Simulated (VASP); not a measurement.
# Ta in VASP: further runs, part 2 of 2

VASP 6.6.1.

**4. Single point, r2SCAN**

POSCAR reads:

```
Ta
1.0
    4.6751490033      0.0000000000      0.0000000000
   -2.3375745016      4.0487978033      0.0000000000
    0.0000000000      0.0000000000     17.9086000000
Ta
3
Direct
    0.1666666667      0.3333333333      0.4729475034
    0.5000000000      1.0000000000      0.4999997658
    0.8333333333      0.6666666667      0.5270527306
```

INCAR.step1 reads:

```
  PREC = Accurate
  ENCUT = 440
  ISMEAR = -1
  SIGMA = 0.1
  LREAL = False
  LASPH = True
  NELM = 120
  LDIPOL = True
  IDIPOL = 3
  DIPOL = 0.5 0.5 0.500
  NBANDS = 24
  GGA = PE
  ALGO = Normal
  EDIFF = 1E-5
  LWAVE = True
  LCHARG = False
  GGA_COMPAT = False
  NELMDL = -8
```

INCAR.step2 reads:

```
  PREC = Accurate
  ENCUT = 440
  EDIFF = 1E-6
  ISMEAR = -1
  SIGMA = 0.1
  LREAL = False
  LASPH = True
  NELM = 120
  ALGO = Normal
  ISIF = 2
  LWAVE = False
  LCHARG = False
  LDIPOL = True
  IDIPOL = 3
  DIPOL = 0.5 0.5 0.500
  METAGGA = R2SCAN
  LMIXTAU = True
  NBANDS = 24
  ISTART = 1
  GGA_COMPAT = False
```

KPOINTS reads:

```
regular mesh
0
Gamma
  10 10 1
```

Potentials or basis: VASP PAW PBE potentials, release 64 (Ta_pv).

Started as:

```
$ cat potpaw_PBE.64/Ta_pv/POTCAR > POTCAR
$ cp INCAR.step1 INCAR
$ mpirun -np 1 vasp_std > vasp.out
$ cp INCAR.step2 INCAR
$ mpirun -np 1 vasp_std > vasp.out
```

OUTCAR:

```text
PREC = Accurate
   ENCUT = 440
   EDIFF = 1E-6
   ISMEAR = -1
   LREAL = False
   LASPH = True
   NELM = 120
   ISIF = 2
   METAGGA = R2SCAN
   ISTART = 1

 ion  position               nearest neighbor table
   1  0.167  0.333  0.473-   2 2.74   2 2.74   2 2.74   3 2.87   3 2.87   3 2.87
   2  0.500  0.000  0.500-   1 2.74   1 2.74   1 2.74   3 2.74   3 2.74   3 2.74
   3  0.833  0.667  0.527-   2 2.74   2 2.74   2 2.74   1 2.87   1 2.87   1 2.87

  LATTYP: Found a hexagonal cell.
 ALAT       =     4.6751490033
 C/A-ratio  =     3.8305944874

  Lattice vectors:

 A1 = (   4.6751490033,   0.0000000000,   0.0000000000)
 A2 = (  -2.3375745016,   4.0487978033,   0.0000000000)
 A3 = (   0.0000000000,   0.0000000000,  17.9086000000)

Analysis of symmetry for initial positions (statically):
=====================================================================
 Subroutine PRICEL returns:
 Original cell was already a primitive cell.

 Routine SETGRP: Setting up the symmetry group for a
 hexagonal supercell.

 Subroutine GETGRP returns: Found 12 space group operations
 (whereof  4 operations were pure point group operations)
[... 162 lines left out ...]
 cond. band min:      -2.6267958909   @ k =   0.3000   0.3000   0.0000
 fundamental gap:      0.2139130005
 Fermi energy:        -2.7132757046

 k-point     1 :       0.0000    0.0000    0.0000
  band No.  band energies     occupation
      1     -38.3440      2.00000
      2     -38.3440      2.00000
      3     -38.2739      2.00000
      4     -38.2466      2.00000
      5     -38.1848      2.00000
      6     -38.1848      2.00000
[... 367 lines left out ...]
     23       0.8558      0.00000
     24       1.0323      0.00000

------------------------ aborting loop because EDIFF is reached ----------------------------------------

 vacuum level on the upper side and lower side of the slab       (xc-potential included)        -0.050        -0.050

  FORCE on cell =-STRESS in cart. coord.  units (eV):
  Direction    XX          YY          ZZ          XY          YZ          ZX
  --------------------------------------------------------------------------------------
  -------------------------------------------------------------------------------------
  Total       -4.5175372     -4.5175371      0.0005436     -0.0000000     -0.0000000     -0.0000000
  in kB      -21.3515365    -21.3515365      0.0025693     -0.0000000     -0.0000000     -0.0000000
  external PRESSURE =     -14.2335012 kB  Pullay stress =       0.0000000 kB

 VOLUME and BASIS-vectors are now :
 -----------------------------------------------------------------------------
  energy-cutoff  :      440.00
  volume of cell :      338.99
      direct lattice vectors                 reciprocal lattice vectors
     4.675149003  0.000000000  0.000000000     0.213896926  0.123493448  0.000000000
    -2.337574502  4.048797803  0.000000000     0.000000000  0.246986896  0.000000000
     0.000000000  0.000000000 17.908600000     0.000000000  0.000000000  0.055839094

 POSITION                                       TOTAL-FORCE (eV/Angst)
 -----------------------------------------------------------------------------------
      0.00000      1.34960      8.46983        -0.000000     -0.000000     -0.025862
      2.33757      0.00000      8.95430        -0.000000      0.000000      0.000000
      2.33757      2.69920      9.43878         0.000000      0.000000      0.025862
 -----------------------------------------------------------------------------------
    total drift:                               -0.000000      0.000000      0.005027

  FREE ENERGIE OF THE ION-ELECTRON SYSTEM (eV)
  ---------------------------------------------------
  free  energy   TOTEN  =      -138.5048130264 eV

  energy  without entropy=     -138.3844453599  energy(sigma->0) =     -138.44462919

 vacuum level on the upper side and lower side of the slab         1.690         1.690
```

OUTCAR.step1:

```text
PREC = Accurate
   ENCUT = 440
   ISMEAR = -1
   LREAL = False
   LASPH = True
   NELM = 120
   GGA = PE
   EDIFF = 1E-5
   NELMDL = -8
[... 596 lines left out ...]
      2.33757      0.00000      8.95430         0.000000     -0.000000      0.000000
      2.33757      2.69920      9.43878        -0.000000      0.000000      0.331817
 -----------------------------------------------------------------------------------
    total drift:                               -0.000000      0.000000      0.004933

  FREE ENERGIE OF THE ION-ELECTRON SYSTEM (eV)
  ---------------------------------------------------
  free  energy   TOTEN  =       -28.6066589210 eV

  energy  without entropy=      -28.4682049408  energy(sigma->0) =      -28.53743193

 vacuum level on the upper side and lower side of the slab         1.136         1.136
```

OSZICAR.step1:

```text
N       E                     dE             d eps       ncg     rms          rms(c)
DAV:   1     0.152864241920E+03    0.15286E+03   -0.16061E+04   960   0.903E+02
DAV:   2    -0.200150754980E+02   -0.17288E+03   -0.16538E+03   840   0.231E+02
DAV:   3    -0.304714305245E+02   -0.10456E+02   -0.97429E+01   896   0.468E+01
DAV:   4    -0.308162821030E+02   -0.34485E+00   -0.34180E+00   928   0.827E+00
DAV:   5    -0.308249433521E+02   -0.86612E-02   -0.86504E-02   928   0.117E+00
DAV:   6    -0.308251699535E+02   -0.22660E-03   -0.22649E-03   952   0.191E-01
DAV:   7    -0.308251753948E+02   -0.54413E-05   -0.54407E-05   792   0.297E-02
DAV:   8    -0.308251755514E+02   -0.15661E-06   -0.15567E-06   648   0.881E-03    0.181E+01
DAV:   9    -0.290892966923E+02    0.17359E+01   -0.16533E+00   800   0.902E+00    0.915E+00
DAV:  10    -0.286426828002E+02    0.44661E+00   -0.14393E+00   864   0.826E+00    0.130E+00
DAV:  11    -0.286247458969E+02    0.17937E-01   -0.27596E-01   984   0.462E+00    0.105E+00
DAV:  12    -0.286086457601E+02    0.16100E-01   -0.51205E-02   864   0.234E+00    0.358E-01
DAV:  13    -0.286054741062E+02    0.31717E-02   -0.93871E-03   880   0.566E-01    0.167E-01
DAV:  14    -0.286046403102E+02    0.83380E-03   -0.24536E-03   816   0.293E-01    0.638E-02
DAV:  15    -0.286051296570E+02   -0.48935E-03   -0.39984E-04   840   0.956E-02    0.364E-02
DAV:  16    -0.286058914315E+02   -0.76177E-03   -0.93380E-04   768   0.920E-02    0.246E-02
DAV:  17    -0.286063498706E+02   -0.45844E-03   -0.96165E-05   728   0.510E-02    0.105E-02
DAV:  18    -0.286066624771E+02   -0.31261E-03   -0.58601E-05   640   0.356E-02    0.974E-03
DAV:  19    -0.286066589210E+02    0.35561E-05   -0.38290E-05   728   0.221E-02
   1 F= -.28606659E+02 E0= -.28537432E+02  d E =-.138454E+00
```

Run time: 8.6 min. Hardware: 1 thread of Intel Xeon Platinum 8259CL at 2.50GHz (Skylake/Cascade Lake), shared host; peak memory 0.41 GiB.

Results:

```yaml
Free_energy: -138.5048 eV
Largest_force: 0.026 eV/Å
Band_gap_on_the_k_mesh: zero (an odd number of electrons rules out a gap without spin polarisation)
```

Forces in eV/Å, atoms in the order of the input:
```
Ta   0.000  0.000 -0.026
Ta   0.000  0.000  0.000
Ta   0.000  0.000  0.026
```

Caveat: the PAW data sets were made with another functional, which shifts forces and pressure a little; spin-orbit coupling is left out, which moves the levels of the heavy elements.
